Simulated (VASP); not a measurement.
# Li: single point with PBEsol

The system is Li.

```xyz
1
Lattice="2.7439 0.0000 0.0000 0.0000 2.7439 0.0000 0.0000 0.0000 2.7439" Properties=species:S:1:pos:R:3 pbc="T T T"
Li    0.0000    0.0000    0.0000
```

This isn't the form of Li at room conditions, which is bcc.

```yaml
Program: VASP 6.6.1
Task: single point
Functional: PBEsol
Potentials_or_basis: VASP PAW PBE potentials, release 64 (Li_sv)
Cutoff: 750 eV
k_mesh: 15 × 15 × 15
Occupations: fermi-dirac, width 0.1 eV
Spin: no spin polarisation
```

| Property | Result |
| --- | --- |
| Pressure | -0.2 GPa |
| Band gap on the k mesh | zero (an odd number of electrons rules out a gap without spin polarisation) |

Levels at points of the mesh, in eV from the Fermi level:
```tsv
k point	band 1	band 2	band 3	band 4	band 5	band 6	band 7
(0.00, 0.00, 0.00)	-46.18	-3.47	11.87	11.87	11.87	14.21	14.21
```

It took 29 s on 1 thread of Intel Xeon 8481C (shared host), peak memory 0.16 GiB.

Caveat: the PAW data sets were made with another functional, which shifts forces and pressure a little.
